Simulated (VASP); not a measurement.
## Al14SiO24 (a cell with a defect): single point with PBE

Al14SiO24 (a cell with a defect):

```xyz
39
Lattice="2.4039 1.3879 4.3742 -4.8079 2.7758 8.7484 0.0000 -5.5517 8.7484" Properties=species:S:1:pos:R:3 pbc="T T T"
Si   -0.0174   -0.0490    8.7069
Al   -0.0116    0.0215    1.9476
Al    0.0119    0.0049    4.5824
Al   -0.0200   -2.7380   12.8627
Al   -0.0393   -2.7890   15.5649
Al   -0.1032   -2.6432    6.3715
Al    0.0182   -2.7397    8.9844
Al   -2.3704    1.3643   12.8593
Al   -2.4019    1.3681   15.5524
Al   -2.4257    1.1640    6.3202
Al   -2.4546    1.3786    8.9447
Al   -2.3990   -1.3774   17.2608
Al   -2.3662   -1.3583   19.9237
Al   -2.2528   -1.3143   10.7185
Al   -2.3767   -1.4280   13.4001
O     0.9350   -1.3748    5.4574
O     1.6401    0.0992    7.6806
O    -1.6606   -0.1203    5.2866
O     0.7412    1.5032    5.4459
O    -0.5490   -1.4128    7.7603
O    -0.8756    1.2901    7.6646
O     0.9270   -4.1407    9.8512
O     1.6560   -2.6190   12.0204
O    -1.6689   -2.8915    9.8477
O     0.7755   -1.2697    9.7708
O    -0.7267   -4.2707   11.9900
O    -1.0414   -1.5008   12.1083
O    -1.4866    0.0094    9.7048
O    -0.8215    1.6451   12.0498
O    -4.0913    1.2988    9.8937
O    -1.6854    2.8740    9.8416
O    -3.1379   -0.1053   12.0226
O    -3.3480    2.8010   12.0337
O    -1.4973   -2.8608   14.2911
O    -0.7763   -1.3289   16.4313
O    -4.0760   -1.4810   14.2304
O    -1.6430    0.1210   14.2371
O    -3.1564   -2.8336   16.4414
O    -3.2996   -0.0270   16.3846
```

| Quantity | Value |
| --- | --- |
| Program | VASP 6.6.1 |
| Task | single point |
| Functional | PBE |
| Potentials or basis | VASP PAW PBE potentials, release 64 (Si, Al, O) |
| Cutoff | 520 eV |
| k mesh | 1 × 1 × 1, shifted |
| Occupations | fermi-dirac, width 0.01 eV |
| Spin | no spin polarisation |

```json
{
  "Largest force": "0.043 eV/Å"
}
```

Forces in eV/Å, atoms in the order of the input:
```
Si  -0.004  0.020  0.006
Al  -0.001  0.003 -0.012
Al   0.005  0.004  0.016
Al   0.014  0.004 -0.008
Al   0.007  0.005  0.004
Al  -0.020  0.004 -0.002
Al  -0.007 -0.017  0.018
Al  -0.003 -0.013 -0.008
Al   0.004 -0.003  0.009
Al   0.004 -0.017 -0.011
Al   0.006  0.000  0.024
Al  -0.003  0.004 -0.007
Al  -0.002 -0.001  0.009
Al   0.013  0.011 -0.010
Al  -0.005  0.009  0.013
O    0.002  0.003 -0.004
O    0.009 -0.001 -0.008
O    0.005  0.021  0.007
O    0.002 -0.003 -0.004
O    0.001 -0.026 -0.034
O    0.000  0.015 -0.008
O   -0.002 -0.001 -0.001
O    0.000 -0.009  0.003
O   -0.001 -0.006  0.004
O    0.026 -0.015  0.003
O    0.000  0.002 -0.001
O   -0.006 -0.007 -0.011
O   -0.031 -0.002  0.008
O   -0.007  0.010 -0.008
O    0.003  0.008  0.002
O   -0.002  0.000 -0.004
O   -0.007  0.004  0.003
O    0.003  0.000  0.001
O   -0.006 -0.006  0.004
O    0.001  0.002  0.001
O   -0.001  0.007  0.003
O    0.003 -0.005  0.005
O    0.002 -0.002  0.000
O    0.000  0.002  0.000
```

Levels at points of the mesh, in eV from the Fermi level:
| k point | band 93 | band 94 | band 95 | band 96 | band 97 | band 98 | band 99 | band 100 |
| --- | --- | --- | --- | --- | --- | --- | --- | --- |
| (0.25, 0.25, 0.25) | -0.98 | -0.70 | -0.50 | -0.32 | 5.53 | 7.38 | 7.93 | 7.95 |

Run time: 2.2 min on 1 thread of Intel Xeon 8481C, on a shared host, peak memory 0.54 GiB.

Caveat: the k points lie up to 1.22 Å⁻¹ apart, too coarse for converged energies, forces and pressures; the cell carries a net charge on a neutralising background, which shifts energy and pressure; the cell is charged against a uniform background, so pressure and absolute levels hang on convention.
